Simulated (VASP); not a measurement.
# CaB3 (I4/mmm) in VASP: single point with PBE

Aim: the single point of CaB3 with PBE.

Program: VASP 6.6.1. These are calculated values, not measurements. Logs are shortened: lines on timing, memory, paths and dates and some standing lists are left out, and cuts for length are marked.

### 1 The cell of the first run

The typed cell holds 4 atoms: a = 3.956 Å, b = 3.956 Å, c = 3.956 Å, α = 120.01°, β = 120.01°, γ = 89.98°.

### 2 Single point, PBE

Contents of INCAR:

```
SYSTEM = CaB3
PREC     = Accurate       ! precision mode
ENCUT    = 520            ! plane-wave cutoff, eV
EDIFF    = 1E-7           ! SCF threshold, eV
ISMEAR   = 0              ! smearing method
SIGMA    = 0.1            ! smearing width, eV
LREAL    = .False.        ! projectors in reciprocal space
LASPH    = .True.         ! aspherical terms in the spheres
NELM     = 80             ! most SCF steps
ALGO     = Normal         ! electronic algorithm
ISIF     = 2              ! what is computed and relaxed
LWAVE    = .False.        ! write WAVECAR
LCHARG   = .True.         ! write CHGCAR
GGA      = PE             ! functional
LELF     = .True.         ! ELF
LVHAR    = .True.       
NBANDS   = 18             ! bands
```

Contents of KPOINTS:

```
Automatic mesh
0
Gamma
  16 16 16
  0 0 0
```

Contents of POSCAR:

```
CaB3
1.0
   -1.9778128809      1.9778128809      2.7979216161
    1.9778128809     -1.9778128809      2.7979216161
    1.9778128809      1.9778128809     -2.7979216161
Ca B
1 3
Direct
    0.0000000000      0.0000000000      0.0000000000
    0.5000000000      0.5000000000      0.0000000000
    0.2500000000      0.7500000000      0.5000000000
    0.7500000000      0.2500000000      0.5000000000
```

Potentials or basis: VASP PAW PBE potentials, release 64 (Ca_sv, B).

Run with:

```console
$ cat potpaw_PBE.64/Ca_sv/POTCAR potpaw_PBE.64/B/POTCAR > POTCAR
$ mpirun -np 1 vasp_std > vasp.out
```

OUTCAR:

```text
SYSTEM = CaB3
   PREC = Accurate
   ENCUT = 520
   EDIFF = 1E-7
   ISMEAR = 0
   LREAL = .False.
   LASPH = .True.
   NELM = 80
   ISIF = 2
   GGA = PE

 ion  position               nearest neighbor table
   1  0.000  0.000  0.000-   4 2.42   3 2.42   3 2.42   4 2.42   3 2.42   4 2.42   4 2.42   3 2.42

   2  0.500  0.500  0.000-
   3  0.250  0.750  0.500-   1 2.42   1 2.42   1 2.42   1 2.42
   4  0.750  0.250  0.500-   1 2.42   1 2.42   1 2.42   1 2.42

  LATTYP: Found a body centered tetragonal cell.
 ALAT       =     3.9556257618
 C/A-ratio  =     1.4146543604

  Lattice vectors:

 A1 = (  -1.9778128809,   1.9778128809,   2.7979216161)
 A2 = (   1.9778128809,  -1.9778128809,   2.7979216161)
 A3 = (   1.9778128809,   1.9778128809,  -2.7979216161)

Analysis of symmetry for initial positions (statically):
=====================================================================
 Subroutine PRICEL returns:
 Original cell was already a primitive cell.

 Routine SETGRP: Setting up the symmetry group for a
 body centered tetragonal supercell.

 Subroutine GETGRP returns: Found 16 space group operations
 (whereof 16 operations were pure point group operations)
 out of a pool of 16 trial point group operations.

The static configuration has the point symmetry D_4h.

Analysis of symmetry for dynamics (positions and initial velocities):
=====================================================================
 Subroutine PRICEL returns:
 Original cell was already a primitive cell.

 Routine SETGRP: Setting up the symmetry group for a
 body centered tetragonal supercell.

 Subroutine GETGRP returns: Found 16 space group operations
 (whereof 16 operations were pure point group operations)
 out of a pool of 16 trial point group operations.

The dynamic configuration has the point symmetry D_4h.

 Subroutine INISYM returns: Found 16 space group operations
 (whereof 16 operations are pure point group operations),
 and found     1 'primitive' translations

----------------------------------------------------------------------------------------

                                     Primitive cell

  volume of cell :      43.7790

  direct lattice vectors                    reciprocal lattice vectors
    -1.977812881  1.977812881  2.797921616     0.000000000  0.252804502  0.178704077
     1.977812881 -1.977812881  2.797921616     0.252804502  0.000000000  0.178704077
     1.977812881  1.977812881 -2.797921616     0.252804502  0.252804502  0.000000000

  length of vectors
     3.956242277  3.956242277  3.956242277     0.309588862  0.309588862  0.357519555

  position of ions in fractional coordinates (direct lattice)
     0.000000000  0.000000000  0.000000000
     0.500000000  0.500000000  0.000000000
     0.250000000  0.750000000  0.500000000
     0.750000000  0.250000000  0.500000000

  ion indices of the primitive-cell ions
   primitive index   ion index
                 1           1
                 2           2
                 3           3
                 4           4

----------------------------------------------------------------------------------------

 KPOINTS: Automatic mesh

Automatic generation of k-mesh.
 Grid dimensions read from file:
 generate k-points for:   16   16   16

 Generating k-lattice:

  Cartesian coordinates                     Fractional coordinates (reciprocal lattice)
     0.000000000  0.015800281  0.011169005     0.062500000  0.000000000 -0.000000000
     0.015800281  0.000000000  0.011169005     0.000000000  0.062500000 -0.000000000
     0.015800281  0.015800281  0.000000000     0.000000000  0.000000000  0.062500000

  Length of vectors
     0.019349304  0.019349304  0.022344972

  Shift w.r.t. Gamma in fractional coordinates (k-lattice)
     0.000000000  0.000000000  0.000000000

 Subroutine IBZKPT returns following result:
 ===========================================

 Found    349 irreducible k-points:

 Following reciprocal coordinates:
            Coordinates               Weight
  0.000000  0.000000  0.000000      1.000000
  0.062500  0.000000  0.000000      8.000000
  0.125000  0.000000  0.000000      8.000000
  0.187500 -0.000000  0.000000      8.000000
  0.250000  0.000000  0.000000      8.000000
  0.312500 -0.000000  0.000000      8.000000
[... 16 lines left out ...]
 -0.125000  0.062500  0.000000     16.000000
 -0.062500  0.062500  0.000000      4.000000
 [... further k-points ...]
   k-points           NKPTS =    349   k-points in BZ     NKDIM =    349   number of bands    NBANDS=     18
   number of dos      NEDOS =    301   number of ions     NIONS =      4
   total plane-waves  NPLWV =  27000
   dimension x,y,z NGX =    30 NGY =   30 NGZ =   30
   dimension x,y,z NGXF=    60 NGYF=   60 NGZF=   60
   ions per type =               1   3
   NGX,Y,Z   is equivalent  to a cutoff of  12.61, 12.61, 12.61 a.u.
   NGXF,Y,Z  is equivalent  to a cutoff of  25.21, 25.21, 25.21 a.u.
 SYSTEM =  CaB3
   PREC   = accura    normal or accurate (medium, high low for compatibility)
   ISTART =      0    job   : 0-new  1-cont  2-samecut
   ICHARG =      2    charge: 1-file 2-atom 10-const
   ISPIN  =      1    spin polarized calculation?
   LNONCOLLINEAR =      F non collinear calculations
   LSORBIT =      F    spin-orbit coupling
   LASPH  =      T    aspherical Exc in radial PAW
   ENCUT  =  520.0 eV  38.22 Ry    6.18 a.u.   7.36  7.36  7.36*2*pi/ulx,y,z
   NELM   =     80;   NELMIN=  2; NELMDL= -5     # of ELM steps
   EDIFF  = 0.1E-06   stopping-criterion for ELM
   LREAL  =      F    real-space projection
   EDIFFG = 0.1E-05   stopping-criterion for IOM
   NSW    =      0    number of steps for IOM
   IBRION =     -1    ionic relax: 0-MD 1-quasi-New 2-CG
   NFREE  =      0    steps in history (QN), initial steepest desc. (CG)
   ISIF   =      2    stress and relaxation
   ISYM   =      2    0-nonsym 1-usesym 2-fastsym
   POTIM  = 0.5000    time-step for ionic-motion
   TEBEG  =    0.0;   TEEND  =   0.0 temperature during run
   PSTRESS=    0.0 pullay stress
   NELECT =      19.0000    total number of electrons
   NUPDOWN=      -1.0000    fix difference up-down
   EMIN   =  10.00;   EMAX   =-10.00  energy-range for DOS
   EFERMI =   0.00;   METHOD = LEGACY
   ISMEAR =     0;   SIGMA  =   0.10  broadening in eV -4-tet -1-fermi 0-gaus
   EFERMI_NEDOS =   21; number of points for ismear=-14 and -15
   IALGO  =     38    algorithm
   IMIX   =      4    mixing-type and parameters
     AMIX     =   0.40;   BMIX     =  1.00
     AMIX_MAG =   1.60;   BMIX_MAG =  1.00
  volume/ion in A,a.u.               =      10.94        73.86
  Fermi-wavevector in a.u.,A,eV,Ry     =   1.239474  2.342266 20.902570  1.536296
  Thomas-Fermi vector in A             =   2.373956
   LORBIT       =      0    0 simple, 1 ext, 2 COOP (PROOUT), +10 PAW based schemes
   GGA     = PE    functional components
   LHFCALC =     F    Hartree Fock is set to
   AEXX    =    0.0000 exact exchange contribution
   IVDW    =     0    specifies the selected vdW correction
   LEPSILON=     F    determine dielectric tensor
   LRPA    =     F    only Hartree local field effects (RPA)
 non-spin polarized calculation
 Gauss-broadening in eV      SIGMA  =   0.10
  energy-cutoff  :      520.00
  volume of cell :       43.78
 maximum number of plane-waves:      1243
 NGX is ok and might be reduce to    30

 number of electron      18.9999996 magnetization

 Free energy of the ion-electron system (eV)
  ---------------------------------------------------
  ext. energy  EPLUGINS =         0.00000000
  ---------------------------------------------------
  free energy    TOTEN  =       -15.90020206 eV

  energy without entropy =      -15.89344009  energy(sigma->0) =      -15.89682108

 E-fermi :   5.5633     XC(G=0): -11.2980

 val. band max:        5.5606548831   @ k =  -0.1875   0.1875   0.1250
 cond. band min:       5.5791030098   @ k =   0.3750   0.1875   0.0625
 fundamental gap:      0.0184481267
 Fermi energy:         5.5632821771

 k-point     1 :       0.0000    0.0000    0.0000
  band No.  band energies     occupation
      1     -33.5849      2.00000
      2     -14.7643      2.00000
      3     -14.7641      2.00000
      4     -14.7641      2.00000
      5      -5.8690      2.00000
      6       3.0190      2.00000
[... 10 lines left out ...]
     17      10.9501      0.00000
     18      10.9501      0.00000

 k-point     2 :       0.0625    0.0000    0.0000
  band No.  band energies     occupation
      1     -33.5840      2.00000
      2     -14.7790      2.00000
      3     -14.7659      2.00000
      4     -14.7657      2.00000
      5      -5.8067      2.00000
      6       2.5087      2.00000
[... 10 lines left out ...]
     17      10.9143      0.00000
     18      10.9157      0.00000

 k-point     3 :       0.1250    0.0000    0.0000
  band No.  band energies     occupation
      1     -33.5815      2.00000
      2     -14.8210      2.00000
      3     -14.7705      2.00000
      4     -14.7704      2.00000
      5      -5.6233      2.00000
      6       1.7139      2.00000
[... 10 lines left out ...]
     17      10.8334      0.00000
     18      10.8347      0.00000

 k-point     4 :       0.1875   -0.0000    0.0000
  band No.  band energies     occupation
      1     -33.5776      2.00000
      2     -14.8824      2.00000
      3     -14.7775      2.00000
      4     -14.7773      2.00000
      5      -5.3285      2.00000
      6       0.9059      2.00000
[... 375 lines left out ...]
      4     -14.7767      2.00000
      5      -5.3864      2.00000
      6       1.1734      2.00000
[... 10 lines left out ...]
     17      10.5132      0.00000
     18      11.2007      0.00000

 k-point    23 :      -0.1250    0.0625    0.0000
  band No.  band energies     occupation
      1     -33.5817      2.00000
      2     -14.8100      2.00000
      3     -14.7750      2.00000
      4     -14.7718      2.00000
      5      -5.6434      2.00000
      6       1.9395      2.00000
[... 10 lines left out ...]
     17      10.6505      0.00000
     18      10.9284      0.00000

 k-point    24 :      -0.0625    0.0625    0.0000
  band No.  band energies     occupation
      1     -33.5837      2.00000
      2     -14.7787      2.00000
      3     -14.7690      2.00000
      4     -14.7689      2.00000
      5      -5.7860      2.00000
      6       2.5432      2.00000
[... 10 lines left out ...]
     17      10.8125      0.00000
     18      10.8655      0.00000

 [... further k-points ...]
[... 5 lines left out ...]
  --------------------------------------------------------------------------------------
  -------------------------------------------------------------------------------------
  Total        0.1132070      0.1132070      0.1061522      0.0000000     -0.0000000      0.0000000
  in kB        4.1430280      4.1430280      3.8848435      0.0000000     -0.0000000      0.0000000
  external PRESSURE =       4.0569665 kB  Pullay stress =       0.0000000 kB

 VOLUME and BASIS-vectors are now :
 -----------------------------------------------------------------------------
  energy-cutoff  :      520.00
  volume of cell :       43.78
      direct lattice vectors                 reciprocal lattice vectors
    -1.977812881  1.977812881  2.797921616     0.000000000  0.252804502  0.178704077
     1.977812881 -1.977812881  2.797921616     0.252804502  0.000000000  0.178704077
     1.977812881  1.977812881 -2.797921616     0.252804502  0.252804502  0.000000000

 POSITION                                       TOTAL-FORCE (eV/Angst)
 -----------------------------------------------------------------------------------
      0.00000      0.00000      0.00000         0.000000     -0.000000     -0.000000
      0.00000      0.00000      2.79792         0.000000     -0.000000     -0.000000
      1.97781      0.00000      1.39896        -0.000000      0.000000      0.000000
      0.00000      1.97781      1.39896         0.000000     -0.000000     -0.000000
 -----------------------------------------------------------------------------------
    total drift:                                0.000000      0.000000      0.000000

  FREE ENERGIE OF THE ION-ELECTRON SYSTEM (eV)
  ---------------------------------------------------
  free  energy   TOTEN  =       -15.9002020638 eV

  energy  without entropy=      -15.8934400931  energy(sigma->0) =      -15.89682108
```

Run time: 2.1 min. Hardware: 1 thread of Intel Xeon 6975P-C (Granite Rapids), shared host; peak memory 0.38 GiB.

What came out:

```yaml
Free_energy: -15.9002 eV
Pressure: 0.4 GPa
Band_gap_on_the_k_mesh: zero (an odd number of electrons rules out a gap without spin polarisation)
```

Caveat: an odd number of electrons without spin polarisation forces a metal; a magnetic or distorted state may lie lower.
